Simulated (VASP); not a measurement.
# Ge in VASP: single point with PBE

Aim: the single point of Ge with PBE.

Program: VASP 6.6.1. These are calculated values, not measurements. Logs are shortened: lines on timing, memory, paths and dates and some standing lists are left out, and cuts for length are marked.

## (1) The cell of the first run

The cell holds a slab with vacuum, 6 atoms: a = 4.074 Å, b = 4.074 Å, c = 21.485 Å, α = 90.00°, β = 90.00°, γ = 120.00°.

## (2) Single point, PBE

File INCAR:

```
SYSTEM = Ge
PREC     = Accurate       ! precision mode
ENCUT    = 410            ! plane-wave cutoff, eV
EDIFF    = 1E-6           ! SCF threshold, eV
ISMEAR   = 0              ! smearing method
SIGMA    = 0.03           ! smearing width, eV
LREAL    = .False.        ! projectors in reciprocal space
LASPH    = .True.         ! aspherical terms in the spheres
NELM     = 120            ! most SCF steps
ALGO     = Normal         ! electronic algorithm
ISIF     = 2              ! what is computed and relaxed
LWAVE    = .False.        ! write WAVECAR
LCHARG   = .False.        ! write CHGCAR
LDIPOL   = .True.       
IDIPOL   = 3            
DIPOL    = 0.5 0.5 0.500
GGA      = PE             ! functional
NBANDS   = 51             ! bands
GGA_COMPAT= .False.      
NELMDL   = -8
```

File KPOINTS:

```
regular mesh
0
Gamma
  9 9 1
  0 0 0
```

File POSCAR:

```
Ge
1.0
    4.0741325815      0.0000000293      0.0000000000
   -2.0370663161      3.5283022994      0.0000000000
    0.0000000000      0.0000000000     21.4846225658
Ge
6
Direct
    0.0000000000      0.0000000000      0.3238808854
    0.6666666667      0.3333333333      0.3605890602
    0.6666666667      0.3333333333      0.4810390354
    0.3333333333      0.6666666667      0.5189625154
    0.3333333333      0.6666666667      0.6394125123
    1.0000000000      0.0000000000      0.6761207126
```

Potentials or basis: VASP PAW PBE potentials, release 64 (Ge_d).

Run with:

```bash
$ cat potpaw_PBE.64/Ge_d/POTCAR > POTCAR
$ mpirun -np 1 vasp_std > vasp.out
```

OUTCAR:

```text
SYSTEM = Ge
   PREC = Accurate
   ENCUT = 410
   EDIFF = 1E-6
   ISMEAR = 0
   LREAL = .False.
   LASPH = .True.
   NELM = 120
   ISIF = 2
   GGA = PE
   NELMDL = -8

 ion  position               nearest neighbor table
   1  0.000  0.000  0.324-   2 2.48   2 2.48   2 2.48
   2  0.667  0.333  0.361-   1 2.48   1 2.48   1 2.48   3 2.59
   3  0.667  0.333  0.481-   4 2.49   4 2.49   4 2.49   2 2.59
   4  0.333  0.667  0.519-   3 2.49   3 2.49   3 2.49   5 2.59
   5  0.333  0.667  0.639-   6 2.48   6 2.48   6 2.48   4 2.59
   6  0.000  0.000  0.676-   5 2.48   5 2.48   5 2.48

  LATTYP: Found a hexagonal cell.
 ALAT       =     4.0741325815
 C/A-ratio  =     5.2734225350

  Lattice vectors:

 A1 = (   4.0741325815,   0.0000000293,   0.0000000000)
 A2 = (  -2.0370663161,   3.5283022994,   0.0000000000)
 A3 = (   0.0000000000,   0.0000000000,  21.4846225658)

Analysis of symmetry for initial positions (statically):
=====================================================================
 Subroutine PRICEL returns:
 Original cell was already a primitive cell.

 Routine SETGRP: Setting up the symmetry group for a
 hexagonal supercell.

 Subroutine GETGRP returns: Found 12 space group operations
 (whereof 12 operations were pure point group operations)
 out of a pool of 24 trial point group operations.

The static configuration has the point symmetry D_3d.

Analysis of symmetry for dynamics (positions and initial velocities):
=====================================================================
 Subroutine PRICEL returns:
 Original cell was already a primitive cell.

 Routine SETGRP: Setting up the symmetry group for a
 hexagonal supercell.

 Subroutine GETGRP returns: Found 12 space group operations
 (whereof 12 operations were pure point group operations)
 out of a pool of 24 trial point group operations.

The dynamic configuration has the point symmetry D_3d.

 Subroutine INISYM returns: Found 12 space group operations
 (whereof 12 operations are pure point group operations),
 and found     1 'primitive' translations

----------------------------------------------------------------------------------------

                                     Primitive cell

  volume of cell :     308.8365

  direct lattice vectors                    reciprocal lattice vectors
     4.074132581  0.000000029  0.000000000     0.245451020  0.141711215  0.000000000
    -2.037066316  3.528302299  0.000000000    -0.000000002  0.283422426  0.000000000
     0.000000000  0.000000000 21.484622566     0.000000000  0.000000000  0.046544918

  length of vectors
     4.074132581  4.074132582 21.484622566     0.283422426  0.283422426  0.046544918

  position of ions in fractional coordinates (direct lattice)
     0.000000000  0.000000000  0.323880885
     0.666666667  0.333333333  0.360589060
     0.666666667  0.333333333  0.481039035
     0.333333333  0.666666667  0.518962515
     0.333333333  0.666666667  0.639412512
     0.000000000  0.000000000  0.676120713

  ion indices of the primitive-cell ions
   primitive index   ion index
                 1           1
                 2           2
                 3           3
                 4           4
                 5           5
                 6           6

----------------------------------------------------------------------------------------

 KPOINTS: regular mesh

Automatic generation of k-mesh.
 Grid dimensions read from file:
 generate k-points for:    9    9    1

 Generating k-lattice:

  Cartesian coordinates                     Fractional coordinates (reciprocal lattice)
     0.027272336  0.015745691  0.000000000     0.111111111  0.000000000  0.000000000
    -0.000000000  0.031491381  0.000000000     0.000000000  0.111111111  0.000000000
     0.000000000  0.000000000  0.046544918     0.000000000  0.000000000  1.000000000

  Length of vectors
     0.031491381  0.031491381  0.046544918

  Shift w.r.t. Gamma in fractional coordinates (k-lattice)
     0.000000000  0.000000000  0.000000000

 Subroutine IBZKPT returns following result:
 ===========================================

 Found     12 irreducible k-points:

 Following reciprocal coordinates:
            Coordinates               Weight
  0.000000  0.000000  0.000000      1.000000
  0.111111 -0.000000  0.000000      6.000000
  0.222222 -0.000000  0.000000      6.000000
  0.333333 -0.000000  0.000000      6.000000
  0.444444 -0.000000  0.000000      6.000000
  0.111111  0.111111  0.000000      6.000000
  0.222222  0.111111  0.000000     12.000000
  0.333333  0.111111  0.000000     12.000000
  0.444444  0.111111  0.000000      6.000000
  0.222222  0.222222  0.000000      6.000000
  0.333333  0.222222  0.000000     12.000000
  0.333333  0.333333  0.000000      2.000000
   k-points           NKPTS =     12   k-points in BZ     NKDIM =     12   number of bands    NBANDS=     51
   number of dos      NEDOS =    301   number of ions     NIONS =      6
   total plane-waves  NPLWV = 112896
   dimension x,y,z NGX =    28 NGY =   28 NGZ =  144
   dimension x,y,z NGXF=    56 NGYF=   56 NGZF=  288
   ions per type =               6
   NGX,Y,Z   is equivalent  to a cutoff of  11.43, 11.43, 11.14 a.u.
   NGXF,Y,Z  is equivalent  to a cutoff of  22.85, 22.85, 22.29 a.u.
 SYSTEM =  Ge
   PREC   = accura    normal or accurate (medium, high low for compatibility)
   ISTART =      0    job   : 0-new  1-cont  2-samecut
   ICHARG =      2    charge: 1-file 2-atom 10-const
   ISPIN  =      1    spin polarized calculation?
   LNONCOLLINEAR =      F non collinear calculations
   LSORBIT =      F    spin-orbit coupling
   LASPH  =      T    aspherical Exc in radial PAW
   ENCUT  =  410.0 eV  30.13 Ry    5.49 a.u.   6.73  6.73 35.47*2*pi/ulx,y,z
   NELM   =    120;   NELMIN=  2; NELMDL= -8     # of ELM steps
   EDIFF  = 0.1E-05   stopping-criterion for ELM
   LREAL  =      F    real-space projection
   EDIFFG = 0.1E-04   stopping-criterion for IOM
   NSW    =      0    number of steps for IOM
   IBRION =     -1    ionic relax: 0-MD 1-quasi-New 2-CG
   NFREE  =      0    steps in history (QN), initial steepest desc. (CG)
   ISIF   =      2    stress and relaxation
   ISYM   =      2    0-nonsym 1-usesym 2-fastsym
   POTIM  = 0.5000    time-step for ionic-motion
   TEBEG  =    0.0;   TEEND  =   0.0 temperature during run
   PSTRESS=    0.0 pullay stress
   NELECT =      84.0000    total number of electrons
   NUPDOWN=      -1.0000    fix difference up-down
   EMIN   =  10.00;   EMAX   =-10.00  energy-range for DOS
   EFERMI =   0.00;   METHOD = LEGACY
   ISMEAR =     0;   SIGMA  =   0.03  broadening in eV -4-tet -1-fermi 0-gaus
   EFERMI_NEDOS =   21; number of points for ismear=-14 and -15
   IALGO  =     38    algorithm
   IMIX   =      4    mixing-type and parameters
     AMIX     =   0.40;   BMIX     =  1.00
     AMIX_MAG =   1.60;   BMIX_MAG =  1.00
  volume/ion in A,a.u.               =      51.47       347.36
  Fermi-wavevector in a.u.,A,eV,Ry     =   1.060698  2.004428 15.307643  1.125080
  Thomas-Fermi vector in A             =   2.196088
   LORBIT       =      0    0 simple, 1 ext, 2 COOP (PROOUT), +10 PAW based schemes
   GGA     = PE    functional components
   LHFCALC =     F    Hartree Fock is set to
   AEXX    =    0.0000 exact exchange contribution
   IVDW    =     0    specifies the selected vdW correction
   LEPSILON=     F    determine dielectric tensor
   LRPA    =     F    only Hartree local field effects (RPA)
 non-spin polarized calculation
 Gauss-broadening in eV      SIGMA  =   0.03
  energy-cutoff  :      410.00
  volume of cell :      308.84
 maximum number of plane-waves:      5841
 NGX is ok and might be reduce to    28

 number of electron      83.9999991 magnetization

 dipolmoment           0.000000      0.000000     -0.000564 electrons x Angstroem

 Free energy of the ion-electron system (eV)
  ---------------------------------------------------
  ext. energy  EPLUGINS =         0.00000000
  ---------------------------------------------------
  free energy    TOTEN  =       -25.34543937 eV

  energy without entropy =      -25.34349847  energy(sigma->0) =      -25.34446892

 E-fermi :  -0.5346     XC(G=0):  -5.1814

 val. band max:       -0.5743278967   @ k =   0.2222   0.2222   0.0000
 cond. band min:      -0.5145852494   @ k =   0.3333   0.2222   0.0000
 fundamental gap:      0.0597426473
 Fermi energy:        -0.5345832743

 k-point     1 :       0.0000    0.0000    0.0000
  band No.  band energies     occupation
      1     -25.0509      2.00000
      2     -25.0509      2.00000
      3     -25.0155      2.00000
      4     -25.0011      2.00000
      5     -24.9975      2.00000
      6     -24.9975      2.00000
[... 43 lines left out ...]
     50       3.3664      0.00000
     51       3.4981      0.00000

 k-point     2 :       0.1111   -0.0000    0.0000
  band No.  band energies     occupation
      1     -25.0557      2.00000
      2     -25.0532      2.00000
      3     -25.0211      2.00000
      4     -24.9978      2.00000
      5     -24.9925      2.00000
      6     -24.9880      2.00000
[... 43 lines left out ...]
     50       3.4630      0.00000
     51       3.7016      0.00000

 k-point     3 :       0.2222   -0.0000    0.0000
  band No.  band energies     occupation
      1     -25.0620      2.00000
      2     -25.0572      2.00000
      3     -25.0308      2.00000
      4     -24.9934      2.00000
      5     -24.9820      2.00000
      6     -24.9707      2.00000
[... 43 lines left out ...]
     50       4.0733      0.00000
     51       4.2889      0.00000
[... 379 lines left out ...]
 k-point    11 :       0.3333    0.2222    0.0000
  band No.  band energies     occupation
      1     -25.0722      2.00000
      2     -25.0583      2.00000
      3     -25.0516      2.00000
      4     -24.9675      2.00000
      5     -24.9627      2.00000
      6     -24.9575      2.00000
[... 43 lines left out ...]
     50       4.4288      0.00000
     51       5.0309      0.00000

 k-point    12 :       0.3333    0.3333    0.0000
  band No.  band energies     occupation
      1     -25.0752      2.00000
      2     -25.0560      2.00000
      3     -25.0552      2.00000
      4     -24.9676      2.00000
      5     -24.9636      2.00000
      6     -24.9578      2.00000
[... 43 lines left out ...]
     50       5.4874      0.00000
     51       5.4879      0.00000

------------------------ aborting loop because EDIFF is reached ----------------------------------------

 vacuum level on the upper side and lower side of the slab       (xc-potential included)        -0.178        -0.171

  FORCE on cell =-STRESS in cart. coord.  units (eV):
  Direction    XX          YY          ZZ          XY          YZ          ZX
  --------------------------------------------------------------------------------------
  -------------------------------------------------------------------------------------
  Total       -0.5824046     -0.5824046     -0.3157806     -0.0000000      0.0000000      0.0000000
  in kB       -3.0213894     -3.0213894     -1.6382018     -0.0000000      0.0000000      0.0000000
  external PRESSURE =      -2.5603269 kB  Pullay stress =       0.0000000 kB

 VOLUME and BASIS-vectors are now :
 -----------------------------------------------------------------------------
  energy-cutoff  :      410.00
  volume of cell :      308.84
      direct lattice vectors                 reciprocal lattice vectors
     4.074132581  0.000000029  0.000000000     0.245451020  0.141711215  0.000000000
    -2.037066316  3.528302299  0.000000000    -0.000000002  0.283422426  0.000000000
     0.000000000  0.000000000 21.484622566     0.000000000  0.000000000  0.046544918

 POSITION                                       TOTAL-FORCE (eV/Angst)
 -----------------------------------------------------------------------------------
      0.00000      0.00000      6.95846         0.000000     -0.000000     -0.005669
      2.03707      1.17610      7.74712        -0.000000      0.000000      0.001997
      2.03707      1.17610     10.33494         0.000000      0.000000     -0.002981
     -0.00000      2.35220     11.14971        -0.000000      0.000000      0.002981
     -0.00000      2.35220     13.73754         0.000000     -0.000000     -0.001997
      0.00000      0.00000     14.52620         0.000000     -0.000000      0.005669
 -----------------------------------------------------------------------------------
    total drift:                               -0.000000      0.000000     -0.118937

  FREE ENERGIE OF THE ION-ELECTRON SYSTEM (eV)
  ---------------------------------------------------
  free  energy   TOTEN  =       -25.3454393740 eV

  energy  without entropy=      -25.3434984721  energy(sigma->0) =      -25.34446892

 vacuum level on the upper side and lower side of the slab         3.939         3.946
```

Wall time 4.1 min (1 thread of Intel Xeon 8481C, shared host); peak memory 0.36 GiB.

What came out:

| Item | Value |
| --- | --- |
| Free energy | -25.3454 eV |
| Largest force | 0.006 eV/Å |
| Band gap on the k mesh | zero (bands 42 and 43 overlap by 0.01 eV) |

Forces on the atoms (eV/Å):
```
Ge   0.000  0.000 -0.006
Ge   0.000  0.000  0.002
Ge   0.000  0.000 -0.003
Ge   0.000  0.000  0.003
Ge   0.000  0.000 -0.002
Ge   0.000  0.000  0.006
```

Levels at points of the mesh, in eV from the Fermi level:
| k point | band 39 | band 40 | band 41 | band 42 | band 43 | band 44 | band 45 | band 46 |
| --- | --- | --- | --- | --- | --- | --- | --- | --- |
| (0.00, 0.00, 0.00) | -0.37 | -0.37 | 0.03 | 0.03 | 0.38 | 0.68 | 1.10 | 1.31 |

The gap in the log of VASP goes by the Fermi energy; the results here count the filled bands.